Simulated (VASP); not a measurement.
A run of VASP 6.6.1:

INCAR

```
SYSTEM = Si3Br
PREC = Accurate
ENCUT = 500
EDIFF = 1E-6
ISMEAR = 0
SIGMA = 0.2
LREAL = .False.
LASPH = .True.
NELM = 120
ALGO = Normal
ISIF = 2
LWAVE = .False.
LCHARG = .True.
GGA = PE
LELF = .True.
LVHAR = .True.
NBANDS = 18
GGA_COMPAT = .False.
```

Contents of KPOINTS:

```
regular mesh
0
Gamma
  4 4 5
  0 0 0
```

File POSCAR:

```
Si3Br
1.0
    4.7620300053      0.0000000000      0.0000000000
    0.0000000000      4.7620300053      0.0000000000
    0.0000000000      0.0000000000      3.1846937919
Si Br
3 1
Direct
    0.0000000000      0.5000000000      0.0000000000
    0.5000000000      0.0000000000      0.0000000000
    0.0000000000      0.0000000000      0.5000000000
    0.5000000000      0.5000000000      0.5000000000
```

Potentials or basis: VASP PAW PBE potentials, release 64 (Si, Br).

The run is started by

```sh
$ cat potpaw_PBE.64/Si/POTCAR potpaw_PBE.64/Br/POTCAR > POTCAR
$ mpirun -np 1 vasp_std > vasp.out
```

Hardware: 1 thread of Intel Xeon 8481C, with other jobs on the host.

Question: Estimate the wall time of this run.

Answer: Wall time 11 s on 1 thread of Intel Xeon 8481C (shared host), peak memory 0.18 GiB. Counts: scf iterations 12, k points 18.
